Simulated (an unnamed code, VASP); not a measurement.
# In3GaSbN in VASP and in the unnamed code

```
In Ga Sb N
1.0
     2.60304   -6.26185    0.00000
     2.60304    6.26185    0.00000
     0.00000    0.00000    5.45100
In Ga Sb N
3 1 1 1
Direct
  0.17577 0.82423 0.50000
  0.82423 0.17577 0.50000
  0.00000 0.00000 0.00000
  0.50000 0.50000 0.00000
  0.50000 0.50000 0.50000
  0.00000 0.00000 0.50000
```

Alike in both runs: functional PBE; k mesh 8 × 8 × 8; occupations gaussian, width 0.1 eV; no spin polarisation.

The unnamed code relaxed the structure, and its values are those at the end. VASP's run is a single point on that final structure, the one shown.

|  | VASP | unnamed code |
| --- | --- | --- |
| version | VASP 6.6.1 | unnamed code |
| potentials or method | VASP PAW PBE potentials, release 64 (In_d, Ga_d, Sb, N) | scalar-relativistic, plane waves, PAW |
| plane-wave cutoff (eV) | 520 | 420 |
| valence electrons in the cell | 62 | 72 |

|  | VASP | unnamed code | unnamed code less VASP |
| --- | --- | --- | --- |
| gap on the k mesh at the Fermi level (eV) | none | none | - |
| pressure (GPa) | 0.0 | 0.0 | -0.03 |
| rms of the force components (eV/Å) | 0.008 | 0.003 | -0.0049 |

A gap of «none» marks a metal or a gap that the smearing closes. VASP's potentials hold 62 valence electrons a cell and the unnamed code's 72, so a difference there can come from the potentials and not from the codes.

Neither program's run includes spin-orbit coupling.

Run times:

- unnamed code: 13 min of wall time on 1 thread of an Intel Xeon at 2.7 GHz, started by `dft run input.yaml --threads 1 --pin off --max-ram 2560MiB --backend cpu --events-out ev --progress --plain --runs-dir out`.

Each time is that of a single run on a shared host, so it is rough. The unnamed code's time covers its whole relaxation, of 13 steps. The unnamed code was a development build.
